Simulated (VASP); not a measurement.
# AcP (P6_3/mmc) in VASP: relaxation of shape and atoms at fixed volume with PBEsol

Aim: the relaxation of shape and atoms at fixed volume of AcP with PBEsol.

Everything below comes from runs of VASP 6.6.1. Logs are shortened: lines on timing, memory, paths and dates and some standing lists are left out, and cuts for length are marked.

## Step 1: The cell of the first run

Symmetry: P6_3/mmc, No. 194, hexagonal system. Conventional cell: a = 4.785 Å, b = 4.785 Å, c = 6.669 Å, α = 90.00°, β = 90.00°, γ = 120.00°. Ac (site symmetry -6m2) has 6 P at 3.23 Å and 6 Ac at 4.33 Å within 4.4 Å. Within 4.2 Å of P (site symmetry -3m) lie 6 Ac at 3.23 Å and 2 P at 3.33 Å.

## Step 2: Relaxation of shape and atoms at fixed volume, PBEsol

The input, INCAR:

```
SYSTEM = AcP
PREC = Accurate
ENCUT = 600
EDIFF = 1E-6
ISMEAR = 0
SIGMA = 0.05
LREAL = .False.
LASPH = .True.
NELM = 100
ALGO = Normal
ISIF = 4
LWAVE = .False.
LCHARG = .False.
GGA = PS
IBRION = 2
NSW = 60
EDIFFG = -0.04
```

The input, KPOINTS:

```
regular mesh
0
Gamma
  4 4 4
  0 0 0
```

The input, POSCAR:

```
AcP
1.0
    4.7852034167      0.0000000000      0.0000000000
   -2.3926017083      4.1441077212      0.0000000000
    0.0000000000      0.0000000000      6.6694020541
Ac P
2 2
Direct
    0.3333333333      0.6666666667      0.2500000000
    0.6666666667      0.3333333333      0.7500000000
    0.0000000000      0.0000000000      0.0000000000
    0.0000000000      0.0000000000      0.5000000000
```

Potentials or basis: VASP PAW PBE potentials, release 64 (Ac, P).

Launch:

```
cat potpaw_PBE.64/Ac/POTCAR potpaw_PBE.64/P/POTCAR > POTCAR
mpirun -np 1 vasp_std > vasp.out
```

OUTCAR:

```text
SYSTEM = AcP
   PREC = Accurate
   ENCUT = 600
   EDIFF = 1E-6
   ISMEAR = 0
   LREAL = .False.
   LASPH = .True.
   NELM = 100
   ISIF = 4
   GGA = PS
   IBRION = 2
   NSW = 60
   EDIFFG = -0.04

 ion  position               nearest neighbor table
   1  0.333  0.667  0.250-   3 3.23   4 3.23   3 3.23   4 3.23   3 3.23   4 3.23
   2  0.667  0.333  0.750-   3 3.23   4 3.23   3 3.23   4 3.23   3 3.23   4 3.23
   3  0.000  0.000  0.000-   1 3.23   2 3.23   2 3.23   1 3.23   2 3.23   1 3.23
   4  0.000  0.000  0.500-   1 3.23   2 3.23   2 3.23   1 3.23   2 3.23   1 3.23

  LATTYP: Found a hexagonal cell.
 ALAT       =     4.7852034167
 C/A-ratio  =     1.3937551810

  Lattice vectors:

 A1 = (   4.7852034167,   0.0000000000,   0.0000000000)
 A2 = (  -2.3926017083,   4.1441077212,   0.0000000000)
 A3 = (   0.0000000000,   0.0000000000,   6.6694020541)

Analysis of symmetry for initial positions (statically):
=====================================================================
 Subroutine PRICEL returns:
 Original cell was already a primitive cell.

 Routine SETGRP: Setting up the symmetry group for a
 hexagonal supercell.

 Subroutine GETGRP returns: Found 24 space group operations
 (whereof 12 operations were pure point group operations)
 out of a pool of 24 trial point group operations.

The static configuration has the point symmetry D_3d.
 The point group associated with its full space group is D_6h.

Analysis of symmetry for dynamics (positions and initial velocities):
=====================================================================
 Subroutine PRICEL returns:
 Original cell was already a primitive cell.

 Routine SETGRP: Setting up the symmetry group for a
 hexagonal supercell.

 Subroutine GETGRP returns: Found 24 space group operations
 (whereof 12 operations were pure point group operations)
 out of a pool of 24 trial point group operations.

The dynamic configuration has the point symmetry D_3d.
 The point group associated with its full space group is D_6h.

 Subroutine INISYM returns: Found 24 space group operations
 (whereof 12 operations are pure point group operations),
 and found     1 'primitive' translations

----------------------------------------------------------------------------------------

                                     Primitive cell

  volume of cell :     132.2569

  direct lattice vectors                    reciprocal lattice vectors
     4.785203417  0.000000000  0.000000000     0.208977532  0.120653234  0.000000000
    -2.392601708  4.144107721  0.000000000     0.000000000  0.241306469  0.000000000
     0.000000000  0.000000000  6.669402054     0.000000000  0.000000000  0.149938479

  length of vectors
     4.785203417  4.785203417  6.669402054     0.241306469  0.241306469  0.149938479

  position of ions in fractional coordinates (direct lattice)
     0.333333333  0.666666667  0.250000000
     0.666666667  0.333333333  0.750000000
     0.000000000  0.000000000  0.000000000
     0.000000000  0.000000000  0.500000000

  ion indices of the primitive-cell ions
   primitive index   ion index
                 1           1
                 2           2
                 3           3
                 4           4

----------------------------------------------------------------------------------------

 KPOINTS: regular mesh

Automatic generation of k-mesh.
 Grid dimensions read from file:
 generate k-points for:    4    4    4

 Generating k-lattice:

  Cartesian coordinates                     Fractional coordinates (reciprocal lattice)
     0.052244383  0.030163309  0.000000000     0.250000000  0.000000000  0.000000000
     0.000000000  0.060326617  0.000000000     0.000000000  0.250000000  0.000000000
     0.000000000  0.000000000  0.037484620     0.000000000  0.000000000  0.250000000

  Length of vectors
     0.060326617  0.060326617  0.037484620

  Shift w.r.t. Gamma in fractional coordinates (k-lattice)
     0.000000000  0.000000000  0.000000000

 Subroutine IBZKPT returns following result:
 ===========================================

 Found     12 irreducible k-points:

 Following reciprocal coordinates:
            Coordinates               Weight
  0.000000  0.000000  0.000000      1.000000
  0.250000  0.000000  0.000000      6.000000
  0.500000  0.000000  0.000000      3.000000
  0.250000  0.250000  0.000000      6.000000
  0.000000  0.000000  0.250000      2.000000
  0.250000  0.000000  0.250000     12.000000
  0.500000  0.000000  0.250000      6.000000
  0.250000  0.250000  0.250000     12.000000
  0.000000  0.000000  0.500000      1.000000
  0.250000  0.000000  0.500000      6.000000
  0.500000  0.000000  0.500000      3.000000
  0.250000  0.250000  0.500000      6.000000
   k-points           NKPTS =     12   k-points in BZ     NKDIM =     12   number of bands    NBANDS=     20
   number of dos      NEDOS =    301   number of ions     NIONS =      4
   total plane-waves  NPLWV =  86400
   dimension x,y,z NGX =    40 NGY =   40 NGZ =   54
   dimension x,y,z NGXF=    80 NGYF=   80 NGZF=  108
   ions per type =               2   2
   NGX,Y,Z   is equivalent  to a cutoff of  13.90, 13.90, 13.46 a.u.
   NGXF,Y,Z  is equivalent  to a cutoff of  27.79, 27.79, 26.92 a.u.
 SYSTEM =  AcP
   PREC   = accura    normal or accurate (medium, high low for compatibility)
   ISTART =      0    job   : 0-new  1-cont  2-samecut
   ICHARG =      2    charge: 1-file 2-atom 10-const
   ISPIN  =      1    spin polarized calculation?
   LNONCOLLINEAR =      F non collinear calculations
   LSORBIT =      F    spin-orbit coupling
   LASPH  =      T    aspherical Exc in radial PAW
   ENCUT  =  600.0 eV  44.10 Ry    6.64 a.u.   9.56  9.56 13.32*2*pi/ulx,y,z
   NELM   =    100;   NELMIN=  2; NELMDL= -5     # of ELM steps
   EDIFF  = 0.1E-05   stopping-criterion for ELM
   LREAL  =      F    real-space projection
   EDIFFG = -.4E-01   stopping-criterion for IOM
   NSW    =     60    number of steps for IOM
   IBRION =      2    ionic relax: 0-MD 1-quasi-New 2-CG
   NFREE  =      1    steps in history (QN), initial steepest desc. (CG)
   ISIF   =      4    stress and relaxation
   ISYM   =      2    0-nonsym 1-usesym 2-fastsym
   POTIM  = 0.5000    time-step for ionic-motion
   TEBEG  =    0.0;   TEEND  =   0.0 temperature during run
   PSTRESS=    0.0 pullay stress
   NELECT =      32.0000    total number of electrons
   NUPDOWN=      -1.0000    fix difference up-down
   EMIN   =  10.00;   EMAX   =-10.00  energy-range for DOS
   EFERMI =   0.00;   METHOD = LEGACY
   ISMEAR =     0;   SIGMA  =   0.05  broadening in eV -4-tet -1-fermi 0-gaus
   EFERMI_NEDOS =   21; number of points for ismear=-14 and -15
   IALGO  =     38    algorithm
   IMIX   =      4    mixing-type and parameters
     AMIX     =   0.40;   BMIX     =  1.00
     AMIX_MAG =   1.60;   BMIX_MAG =  1.00
  volume/ion in A,a.u.               =      33.06       223.13
  Fermi-wavevector in a.u.,A,eV,Ry     =   1.020122  1.927751 14.158883  1.040649
  Thomas-Fermi vector in A             =   2.153674
   LORBIT       =      0    0 simple, 1 ext, 2 COOP (PROOUT), +10 PAW based schemes
   GGA     = PS    functional components
   LHFCALC =     F    Hartree Fock is set to
   AEXX    =    0.0000 exact exchange contribution
   IVDW    =     0    specifies the selected vdW correction
   LEPSILON=     F    determine dielectric tensor
   LRPA    =     F    only Hartree local field effects (RPA)
 conjugate gradient relaxation of ions
 non-spin polarized calculation
 Gauss-broadening in eV      SIGMA  =   0.05
  energy-cutoff  :      600.00
  volume of cell :      132.26
 maximum number of plane-waves:      4467
 NGX is ok and might be reduce to    40
   NGX = 19   NGY = 19   NGZ = 27

--------------------------------------- Ionic step        1  -------------------------------------------

 number of electron      31.9999998 magnetization

 Free energy of the ion-electron system (eV)
  ---------------------------------------------------
  ext. energy  EPLUGINS =         0.00000000
  ---------------------------------------------------
  free energy    TOTEN  =       -25.15350296 eV

  energy without entropy =      -25.15348502  energy(sigma->0) =      -25.15349399

------------------------ aborting loop because EDIFF is reached ----------------------------------------

  FORCE on cell =-STRESS in cart. coord.  units (eV):
  Direction    XX          YY          ZZ          XY          YZ          ZX
  --------------------------------------------------------------------------------------
  -------------------------------------------------------------------------------------
  Total       -8.0784672     -8.0784672     -1.4241098     -0.0000000      0.0000000      0.0000000
  in kB      -97.8636051    -97.8636051    -17.2518515     -0.0000000      0.0000000      0.0000000
  external PRESSURE =     -70.9930206 kB  Pullay stress =       0.0000000 kB
[... 175 lines left out ...]
  energy  without entropy=      -25.7145125768  energy(sigma->0) =      -25.71613903

--------------------------------------- Ionic step        6  -------------------------------------------

 number of electron      32.0000001 magnetization

 Free energy of the ion-electron system (eV)
  ---------------------------------------------------
  ext. energy  EPLUGINS =         0.00000000
  ---------------------------------------------------
  free energy    TOTEN  =       -25.71813276 eV

  energy without entropy =      -25.71507670  energy(sigma->0) =      -25.71660473

 E-fermi :   5.1304     XC(G=0):  -9.4181

 val. band max:        5.1158594311   @ k =   0.5000   0.0000   0.0000
 cond. band min:       5.3930054139   @ k =   0.0000   0.0000   0.0000
 fundamental gap:      0.2771459829
 Fermi energy:         5.1304403720

 k-point     1 :       0.0000    0.0000    0.0000
  band No.  band energies     occupation
      1     -29.8585      2.00000
      2     -29.8447      2.00000
      3      -9.9696      2.00000
      4      -9.4465      2.00000
      5      -9.4465      2.00000
      6      -9.4128      2.00000
[... 12 lines left out ...]
     19       6.8339      0.00000
[... 283 lines left out ...]
  FREE ENERGIE OF THE ION-ELECTRON SYSTEM (eV)
  ---------------------------------------------------
  free  energy   TOTEN  =       -25.7181327553 eV

  energy  without entropy=      -25.7150766959  energy(sigma->0) =      -25.71660473

 reached required accuracy - stopping structural energy minimisation
```

Wall time 3.6 min (1 thread of Intel Xeon Platinum 8259CL at 2.50GHz (Skylake/Cascade Lake), shared host); peak memory 0.31 GiB.

Results:

| Quantity | Value |
| --- | --- |
| Free energy | -25.7181 eV |
| Energy gained by relaxing | 141.2 meV/atom |
| Ionic steps | 6 |
| Pressure after relaxing | -6.2 GPa |
| Band gap on the k mesh | zero (bands 16 and 17 overlap by 0.28 eV) |

The path:
```
step  energy change (eV)  largest force (eV/Å)  pressure (GPa)  volume (Å³)
   1              0.0000                0.0000           -7.10       132.26
   2             -0.2677                0.0000           -6.71       132.26
   3             -0.5357                0.0000           -6.14       132.26
   4              0.0714                0.0000           -7.10       132.26
   5             -0.5643                0.0000           -6.21       132.26
   6             -0.5646                0.0000           -6.22       132.26
```

Final structure:
```
Ac P
1.0
     4.45640    0.00000    0.00000
    -2.22820    3.85936    0.00000
     0.00000    0.00000    7.68987
Ac P
2 2
Direct
  0.33333 0.66667 0.25000
  0.66667 0.33333 0.75000
  0.00000 0.00000 0.00000
  0.00000 0.00000 0.50000
```

Levels at points of the mesh, in eV from the Fermi level:
```tsv
k point	band 12	band 13	band 14	band 15	band 16	band 17	band 18	band 19	band 20
(0.00, 0.00, 0.00)	-1.30	-1.30	-0.87	-0.87	0.26	1.02	1.12	1.70	1.70
(0.50, 0.00, 0.00)	-1.82	-1.82	-1.72	-0.55	-0.05	-0.01	2.25	2.92	3.42
(0.00, 0.00, 0.50)	-2.22	-1.17	-1.17	-1.17	-1.17	2.11	2.11	2.70	2.70
(0.50, 0.00, 0.50)	-2.36	-1.73	-1.73	-1.20	-1.20	1.21	1.21	4.15	4.15
```

Caveat: the k points lie up to 0.41 Å⁻¹ apart in the final cell; a cell axis changed by over 15 % at a fixed basis, so the end point is rough; the PAW data sets were made with another functional, which shifts forces and pressure a little; spin-orbit coupling is left out, which moves the levels of the heavy elements.

The gap in the log of VASP goes by the Fermi energy; the results here count the filled bands.